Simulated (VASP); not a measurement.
# HgTe in VASP: notebook

HgTe is run at these levels: PBEsol+D3(BJ); tasks: single point.

Program: VASP 6.6.1. These are calculated values, not measurements. Logs are shortened: lines on timing, memory, paths and dates and some standing lists are left out, and cuts for length are marked.

**1. The cell of the first run**

The structure is tetragonal, space group I-4m2 (No. 119). The conventional cell has a = 6.091 Å, b = 6.091 Å, c = 3.119 Å, α = 90.00°, β = 90.00°, γ = 90.00°. Within 4.1 Å of Hg (site symmetry -4m2) lie 2 Hg at 3.12 Å and 8 Te at 3.14 to 3.84 Å. Te (site symmetry -4m2) has 2 Te at 3.12 Å and 8 Hg at 3.14 to 3.84 Å within 4.1 Å.

**2. Single point, PBEsol+D3(BJ)**

The input, INCAR:

```
ALGO = Normal ; EDIFF = 1E-6
ENCUT = 500 ; GGA = PS
GGA_COMPAT = F ; ISIF = 2
ISMEAR = -1 ; IVDW = 12
LASPH = T ; LCHARG = F
LREAL = F ; LWAVE = F
NBANDS = 16 ; NELM = 120
PREC = Accurate ; SIGMA = 0.05
```

The input, KPOINTS:

```
Automatic mesh
0
Gamma
  3 3 3
  0.5 0.5 0.5
```

The input, POSCAR:

```
HgTe
1.0
   -3.0456030000      3.0456030000      1.5594100000
    3.0456030000     -3.0456030000      1.5594100000
    3.0456030000      3.0456030000     -1.5594100000
Hg Te
1 1
Direct
    0.2500000000      0.7500000000      0.5000000000
    0.0000000000      0.0000000000      0.0000000000
```

Potentials or basis: VASP PAW PBE potentials, release 64 (Hg, Te).

The run is started by

```sh
cat potpaw_PBE.64/Hg/POTCAR potpaw_PBE.64/Te/POTCAR > POTCAR
mpirun -np 1 vasp_std > vasp.out
```

OUTCAR:

```text
EDIFF = 1E-6
   ENCUT = 500
   GGA = PS
   ISIF = 2
   ISMEAR = -1
   IVDW = 12
   LASPH = T
   LREAL = F
   NELM = 120
   PREC = Accurate
 IVDW          = 12

 ion  position               nearest neighbor table
   1  0.250  0.750  0.500-   2 3.14   2 3.14   2 3.14   2 3.14
   2  0.000  0.000  0.000-   1 3.14   1 3.14   1 3.14   1 3.14

  LATTYP: Found a body centered tetragonal cell.
 ALAT       =     6.0912060000
 C/A-ratio  =     0.5120201156

  Lattice vectors:

 A1 = (  -3.0456030000,   3.0456030000,   1.5594100000)
 A2 = (   3.0456030000,  -3.0456030000,   1.5594100000)
 A3 = (   3.0456030000,   3.0456030000,  -1.5594100000)

Analysis of symmetry for initial positions (statically):
=====================================================================
 Subroutine PRICEL returns:
 Original cell was already a primitive cell.

 Routine SETGRP: Setting up the symmetry group for a
 body centered tetragonal supercell.

 Subroutine GETGRP returns: Found  8 space group operations
 (whereof  8 operations were pure point group operations)
 out of a pool of 16 trial point group operations.

The static configuration has the point symmetry D_2d.

Analysis of symmetry for dynamics (positions and initial velocities):
=====================================================================
 Subroutine PRICEL returns:
 Original cell was already a primitive cell.

 Routine SETGRP: Setting up the symmetry group for a
 body centered tetragonal supercell.

 Subroutine GETGRP returns: Found  8 space group operations
 (whereof  8 operations were pure point group operations)
 out of a pool of 16 trial point group operations.

The dynamic configuration has the point symmetry D_2d.

 Subroutine INISYM returns: Found  8 space group operations
 (whereof  8 operations are pure point group operations),
 and found     1 'primitive' translations

----------------------------------------------------------------------------------------

                                     Primitive cell

  volume of cell :      57.8585

  direct lattice vectors                    reciprocal lattice vectors
    -3.045603000  3.045603000  1.559410000     0.000000000  0.164171102  0.320634086
     3.045603000 -3.045603000  1.559410000     0.164171102  0.000000000  0.320634086
     3.045603000  3.045603000 -1.559410000     0.164171102  0.164171102  0.000000000

  length of vectors
     4.580737366  4.580737366  4.580737366     0.360219888  0.360219888  0.232172999

  position of ions in fractional coordinates (direct lattice)
     0.250000000  0.750000000  0.500000000
     0.000000000  0.000000000  0.000000000

  ion indices of the primitive-cell ions
   primitive index   ion index
                 1           1
                 2           2

----------------------------------------------------------------------------------------

 KPOINTS: Automatic mesh

Automatic generation of k-mesh.
 Grid dimensions read from file:
 generate k-points for:    3    3    3

 Generating k-lattice:

  Cartesian coordinates                     Fractional coordinates (reciprocal lattice)
     0.000000000  0.054723701  0.106878029     0.333333333  0.000000000  0.000000000
     0.054723701  0.000000000  0.106878029     0.000000000  0.333333333  0.000000000
     0.054723701  0.054723701  0.000000000     0.000000000  0.000000000  0.333333333

  Length of vectors
     0.120073296  0.120073296  0.077391000

  Shift w.r.t. Gamma in fractional coordinates (k-lattice)
     0.500000000  0.500000000  0.500000000

 Subroutine IBZKPT returns following result:
 ===========================================

 Found      6 irreducible k-points:

 Following reciprocal coordinates:
            Coordinates               Weight
  0.166667  0.166667  0.166667      8.000000
 -0.166667  0.166667  0.166667      4.000000
  0.500000  0.500000  0.166667      4.000000
 -0.166667  0.500000  0.166667      8.000000
 -0.166667 -0.166667  0.166667      2.000000
  0.500000  0.500000  0.500000      1.000000
   k-points           NKPTS =      6   k-points in BZ     NKDIM =      6   number of bands    NBANDS=     16
   number of dos      NEDOS =    301   number of ions     NIONS =      2
   total plane-waves  NPLWV =  46656
   dimension x,y,z NGX =    36 NGY =   36 NGZ =   36
   dimension x,y,z NGXF=    72 NGYF=   72 NGZF=   72
   ions per type =               1   1
   NGX,Y,Z   is equivalent  to a cutoff of  13.07, 13.07, 13.07 a.u.
   NGXF,Y,Z  is equivalent  to a cutoff of  26.13, 26.13, 26.13 a.u.
 SYSTEM =  unknown system
   PREC   = accura    normal or accurate (medium, high low for compatibility)
   ISTART =      0    job   : 0-new  1-cont  2-samecut
   ICHARG =      2    charge: 1-file 2-atom 10-const
   ISPIN  =      1    spin polarized calculation?
   LNONCOLLINEAR =      F non collinear calculations
   LSORBIT =      F    spin-orbit coupling
   LASPH  =      T    aspherical Exc in radial PAW
   ENCUT  =  500.0 eV  36.75 Ry    6.06 a.u.   8.35  8.35  8.35*2*pi/ulx,y,z
   NELM   =    120;   NELMIN=  2; NELMDL= -5     # of ELM steps
   EDIFF  = 0.1E-05   stopping-criterion for ELM
   LREAL  =      F    real-space projection
   EDIFFG = 0.1E-04   stopping-criterion for IOM
   NSW    =      0    number of steps for IOM
   IBRION =     -1    ionic relax: 0-MD 1-quasi-New 2-CG
   NFREE  =      0    steps in history (QN), initial steepest desc. (CG)
   ISIF   =      2    stress and relaxation
   ISYM   =      2    0-nonsym 1-usesym 2-fastsym
   POTIM  = 0.5000    time-step for ionic-motion
   TEBEG  =    0.0;   TEEND  =   0.0 temperature during run
   PSTRESS=    0.0 pullay stress
   NELECT =      18.0000    total number of electrons
   NUPDOWN=      -1.0000    fix difference up-down
   EMIN   =  10.00;   EMAX   =-10.00  energy-range for DOS
   EFERMI =   0.00;   METHOD = LEGACY
   ISMEAR =    -1;   SIGMA  =   0.05  broadening in eV -4-tet -1-fermi 0-gaus
   EFERMI_NEDOS =   21; number of points for ismear=-14 and -15
   IALGO  =     38    algorithm
   IMIX   =      4    mixing-type and parameters
     AMIX     =   0.40;   BMIX     =  1.00
     AMIX_MAG =   1.60;   BMIX_MAG =  1.00
  volume/ion in A,a.u.               =      28.93       195.22
  Fermi-wavevector in a.u.,A,eV,Ry     =   1.109286  2.096246 16.742166  1.230515
  Thomas-Fermi vector in A             =   2.245823
   LORBIT       =      0    0 simple, 1 ext, 2 COOP (PROOUT), +10 PAW based schemes
   GGA     = PS    functional components
   LHFCALC =     F    Hartree Fock is set to
   AEXX    =    0.0000 exact exchange contribution
   IVDW    =    12    specifies the selected vdW correction
   LEPSILON=     F    determine dielectric tensor
   LRPA    =     F    only Hartree local field effects (RPA)
 non-spin polarized calculation
  energy-cutoff  :      500.00
  volume of cell :       57.86
 maximum number of plane-waves:      1477
 NGX is ok and might be reduce to    36
   NGX = 17   NGY = 17   NGZ = 17

 number of electron      18.0000002 magnetization

 Free energy of the ion-electron system (eV)
  ---------------------------------------------------
  ext. energy  EPLUGINS =         0.00000000
  ---------------------------------------------------
  free energy    TOTEN  =        -4.39716307 eV

  energy without entropy =       -4.37822768  energy(sigma->0) =       -4.38769537

 E-fermi :   4.2162     XC(G=0):  -9.9927

 val. band max:        3.8169813308   @ k =   0.5000   0.5000   0.1667
 cond. band min:       4.2788046278   @ k =  -0.1667   0.5000   0.1667
 fundamental gap:      0.4618232970
 Fermi energy:         4.2161707060

 k-point     1 :       0.1667    0.1667    0.1667
  band No.  band energies     occupation
      1      -6.4839      2.00000
      2      -2.5710      2.00000
      3      -2.4817      2.00000
      4      -2.3824      2.00000
      5      -2.2273      2.00000
      6      -2.0749      2.00000
[... 8 lines left out ...]
     15      12.6786      0.00000
     16      13.7467      0.00000

 k-point     2 :      -0.1667    0.1667    0.1667
  band No.  band energies     occupation
      1      -7.9739      2.00000
      2      -3.1654      2.00000
      3      -2.5490      2.00000
      4      -2.4143      2.00000
      5      -1.9250      2.00000
      6      -1.9168      2.00000
[... 8 lines left out ...]
     15      15.0223      0.00000
     16      15.9650      0.00000

 k-point     3 :       0.5000    0.5000    0.1667
  band No.  band energies     occupation
      1      -7.6404      2.00000
      2      -3.1996      2.00000
      3      -2.5914      2.00000
      4      -2.5569      2.00000
      5      -1.9031      2.00000
      6      -1.8926      2.00000
[... 8 lines left out ...]
     15      15.1063      0.00000
     16      15.6284      0.00000

 k-point     4 :      -0.1667    0.5000    0.1667
  band No.  band energies     occupation
      1      -6.3673      2.00000
      2      -2.5803      2.00000
      3      -2.5610      2.00000
      4      -2.1968      2.00000
      5      -2.1565      2.00000
      6      -2.0615      2.00000
[... 8 lines left out ...]
     15      14.1700      0.00000
     16      15.3730      0.00000

 k-point     5 :      -0.1667   -0.1667    0.1667
  band No.  band energies     occupation
      1      -6.7744      2.00000
      2      -2.5264      2.00000
      3      -2.5264      2.00000
      4      -2.3788      2.00000
      5      -2.2784      2.00000
      6      -1.9344      2.00000
[... 8 lines left out ...]
     15      14.2433      0.00000
     16      14.2433      0.00000

 k-point     6 :       0.5000    0.5000    0.5000
  band No.  band energies     occupation
      1      -7.5645      2.00000
      2      -3.1904      2.00000
      3      -2.1496      2.00000
      4      -1.9047      2.00000
      5      -1.9047      2.00000
      6      -1.8762      2.00000
[... 8 lines left out ...]
     15      17.6895      0.00000
     16      17.7733      0.00000

------------------------ aborting loop because EDIFF is reached ----------------------------------------

 Edisp (eV)   -0.81259

 E8    (eV) :    -0.5508

  FORCE on cell =-STRESS in cart. coord.  units (eV):
  Direction    XX          YY          ZZ          XY          YZ          ZX
  --------------------------------------------------------------------------------------
  -------------------------------------------------------------------------------------
  Total      -2.16728    -2.16728    -2.76134     0.00000     0.00000     0.00000
  in kB     -60.01497   -60.01497   -76.46514     0.00000     0.00000     0.00000
  external pressure =      -65.50 kB  Pullay stress =        0.00 kB

 VOLUME and BASIS-vectors are now :
 -----------------------------------------------------------------------------
  energy-cutoff  :      500.00
  volume of cell :       57.86
      direct lattice vectors                 reciprocal lattice vectors
    -3.045603000  3.045603000  1.559410000     0.000000000  0.164171102  0.320634086
     3.045603000 -3.045603000  1.559410000     0.164171102  0.000000000  0.320634086
     3.045603000  3.045603000 -1.559410000     0.164171102  0.164171102  0.000000000

 POSITION                                       TOTAL-FORCE (eV/Angst)
 -----------------------------------------------------------------------------------
      3.04560      0.00000      0.77970         0.000000     -0.000000      0.000000
      0.00000      0.00000      0.00000        -0.000000      0.000000     -0.000000
 -----------------------------------------------------------------------------------
    total drift:                                0.000000     -0.000000     -0.000000

  FREE ENERGIE OF THE ION-ELECTRON SYSTEM (eV)
  ---------------------------------------------------
  free  energy   TOTEN  =        -5.2097497111 eV

  energy  without entropy=       -5.1908143220  energy(sigma->0) =       -5.20028202
```

Run time: 25 s. Hardware: 1 thread of Intel Xeon 8259CL, shared host; peak memory 0.21 GiB.

What came out:

```yaml
Free_energy: -5.2097 eV
Pressure: -6.5 GPa
Band_gap_on_the_k_mesh: zero (band 9 reaches 4.36 eV, above the bottom of band 10 at 3.11 eV)
Dispersion_energy_per_atom: -0.406 eV
```

Caveat: the k points lie up to 0.75 Å⁻¹ apart; three body term missing; the PAW data sets were made with another functional, which shifts forces and pressure a little; spin-orbit coupling is left out, which moves the levels of the heavy elements; pairwise dispersion overbinds metals, which lowers pressure and volume.

**3. Single point, PBEsol+D3(BJ)**

The input, INCAR:

```
SYSTEM = HgTe
  PREC = Accurate
  ENCUT = 500
  EDIFF = 1E-6
  ISMEAR = -1
  SIGMA = 0.05
  LREAL = .FALSE.
  LASPH = .TRUE.
  NELM = 120
  ALGO = Normal
  ISIF = 2
  LWAVE = .FALSE.
  LCHARG = .FALSE.
  GGA = PS
  IVDW = 12
  NBANDS = 16
  GGA_COMPAT = .FALSE.
```

KPOINTS is that of step 2.

Edit POSCAR of step 2 so:

```diff
@@ -9,2 +9,2 @@
     0.2500000000      0.7500000000      0.5000000000
-    0.0000000000      0.0000000000      0.0000000000
+    0.0100000000      0.0000000000      0.0000000000
```

Potentials or basis: VASP PAW PBE potentials, release 64 (Hg, Te).

The run is started by

```sh
cat potpaw_PBE.64/Hg/POTCAR potpaw_PBE.64/Te/POTCAR > POTCAR
mpirun -np 1 vasp_std > vasp.out
```

Run time: 39 s. Hardware: 1 thread of Intel Xeon 8259CL, shared host; peak memory 0.21 GiB.

It converged, with:

| Item | Value |
| --- | --- |
| Free energy | -5.2085 eV |
| Pressure | -6.5 GPa |
| Largest force | 0.056 eV/Å |
| Band gap on the k mesh | zero (band 9 reaches 4.36 eV, above the bottom of band 10 at 3.14 eV) |
| Dispersion energy per atom | -0.406 eV |

Forces in eV/Å, atoms in the order of the input:
```
Hg  -0.041  0.039  0.000
Te   0.041 -0.039  0.000
```

Stress tensor (GPa, compression positive):
```
-6.11  0.01  0.09
 0.01 -5.82  0.11
 0.09  0.11 -7.64
```

Levels at points of the mesh, in eV from the Fermi level:
```tsv
k point	band 7	band 8	band 9	band 10	band 11	band 12
(0.50, 0.50, 0.50)	-4.46	-4.29	-4.21	3.21	7.36	8.03
```

Caveat: the k points lie up to 0.75 Å⁻¹ apart; three body term missing; the PAW data sets were made with another functional, which shifts forces and pressure a little; spin-orbit coupling is left out, which moves the levels of the heavy elements; pairwise dispersion overbinds metals, which lowers pressure and volume.

[end of part 1 of 2]
